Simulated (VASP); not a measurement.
Sc: single point with LDA

The system is Sc, a slab with vacuum.

```xyz
3
Lattice="3.1201 0.0000 0.0000 -1.5600 2.7021 0.0000 0.0000 0.0000 24.8331" Properties=species:S:1:pos:R:3 pbc="T T T"
Sc    0.0000    1.8014    7.0000
Sc    1.5600    0.9007    9.4795
Sc    0.0000    1.8014   12.1161
```

```yaml
Program: VASP 6.6.1
Task: single point
Functional: LDA
Potentials_or_basis: VASP PAW LDA potentials, release 64 (Sc_sv)
Cutoff: 400 eV
k_mesh: 12 × 12 × 1
Occupations: methfessel-paxton, width 0.1 eV
Spin: no spin polarisation
```

- Largest force: 0.271 eV/Å
- Band gap on the k mesh: zero (an odd number of electrons rules out a gap without spin polarisation)

Forces on the atoms (eV/Å):
```
Sc   0.000  0.000 -0.010
Sc   0.000  0.000  0.271
Sc   0.000  0.000 -0.261
```

Levels at points of the mesh, in eV from the Fermi level:
```csv
k point,band 15,band 16,band 17,band 18,band 19,band 20
"(0.00, 0.00, 0.00)",-2.42,0.00,0.09,0.64,1.43,1.56
"(0.50, 0.00, 0.00)",-1.26,-0.54,-0.20,0.51,0.90,1.54
```

Wall time 2.1 min on 1 thread of Intel Xeon 8481C, with other jobs on the host, peak memory 0.22 GiB.
